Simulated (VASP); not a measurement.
Wanted: the native input for a VASP 6.6.1 run.

* Task: single point
* Functional: PBE
* Potentials or basis: VASP PAW PBE potentials, release 64 (Mo_sv, Te)
* Cutoff: 520 eV
* k mesh: 12 × 12 × 1
* Occupations: fermi-dirac, width 0.02 eV
* Spin: no spin polarisation
* Dipole correction: yes
* Further INCAR settings: ALGO = Normal; EDIFF = 1e-06; NBANDS = 20

The structure of Te2Mo lies in POSCAR:

```
Te2Mo
1.0
    3.5969747710      0.0000000000      0.0000000000
   -1.7984873855      3.0842292361      0.0000000000
    0.0000000000      0.0000000000     31.5341825584
Mo Te
1 2
Direct
    0.3328884313      0.6657768626      0.2854045759
    0.6668891177      0.3337782353      0.3419414561
    0.6668891177      0.3337782353      0.2288676958
```

This cell differs from its parent crystal: uniaxial x strain +1.0%.

These files were run (other wordings do the same):

INCAR

```
SYSTEM = Te2Mo
ALGO = Normal
DIPOL = 0.5 0.5 0.285
EDIFF = 1E-6
ENCUT = 520
GGA = PE
IDIPOL = 3
ISIF = 2
ISMEAR = -1
LASPH = .True.
LCHARG = .False.
LDIPOL = .True.
LREAL = .False.
LWAVE = .False.
NBANDS = 20
NELM = 80
PREC = Accurate
SIGMA = 0.02
```

KPOINTS

```
k-points
0
Gamma
  12 12 1
  0 0 0
```

Potentials or basis: VASP PAW PBE potentials, release 64 (Mo_sv, Te).

The run is started by

```bash
$ cat potpaw_PBE.64/Mo_sv/POTCAR potpaw_PBE.64/Te/POTCAR > POTCAR
$ mpirun -np 1 vasp_std > vasp.out
```

It gave:

- Largest force: 0.234 eV/Å
- Band gap on the k mesh: 1.01 eV

Caveat: the cell differs from its parent crystal (uniaxial x strain +1.0%); spin-orbit coupling is left out, which moves the levels of the heavy elements.

Run time: 6.5 min on 1 thread of Intel(R) Xeon(R) 6975P-C (Granite Rapids), on a shared host, peak memory 0.64 GiB.
